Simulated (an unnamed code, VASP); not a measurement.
# Two plane-wave programs on CuAu

```
CELL_PARAMETERS angstrom
2.80000 0.00000 0.00000
0.00000 2.80000 0.00000
0.00000 0.00000 3.55990
ATOMIC_POSITIONS crystal
Cu 0.50000 0.50000 0.50000
Au 0.00000 0.00000 0.00000
```

Change from the starting cell: strain +0.000 along x and y, -0.030 along z, atoms carried along.

Alike in both runs: task single point; functional PBEsol; k mesh 18 × 18 × 14; occupations gaussian, width 0.15 eV; no spin polarisation.

|  | VASP | unnamed code |
| --- | --- | --- |
| version | VASP 6.6.1 | unnamed code |
| potentials or method | VASP PAW PBE potentials, release 64 (Cu, Au) | scalar-relativistic, plane waves, PAW |
| plane-wave cutoff (eV) | 520 | 420 |
| valence electrons in the cell | 22 | 38 |

VASP gave:

```
gap on the k mesh at the Fermi level (eV)                     : none
pressure (GPa)                                                : 3.4
traceless stress, the component that is largest in VASP (GPa) : -0.06
```

Question: Estimate the unnamed code's values.

Answer: gap on the k mesh at the Fermi level (eV): none; pressure (GPa): 3.3; traceless stress, the component that is largest in VASP (GPa): -0.11.

VASP's potentials were made for PBE, not for PBEsol. A gap of «none» marks a metal or a gap that the smearing closes. With one functional, cell and mesh, what is left measures potentials, basis and numerics. VASP's potentials hold 22 valence electrons a cell and the unnamed code's 38, so a difference there can come from the potentials and not from the codes.

Neither program's run includes spin-orbit coupling.

Cost of the runs:

|  | VASP | unnamed code |
| --- | --- | --- |
| wall time | not given | 15 s |
| run on | 1 core | 1 thread |
| processor | AMD EPYC 9R45 (Zen 5) | Arm Neoverse V2 |
| launch command | `mpirun -np 1 vasp_std > vasp.out` | `dft run input.yaml --threads 1 --pin off --max-ram 2560MiB --backend cpu --events-out ev --progress --plain --runs-dir out` |

Each time is that of a single run on a host shared with other jobs, which can slow it. A time includes anything else that the run computed. The unnamed code was a development build.
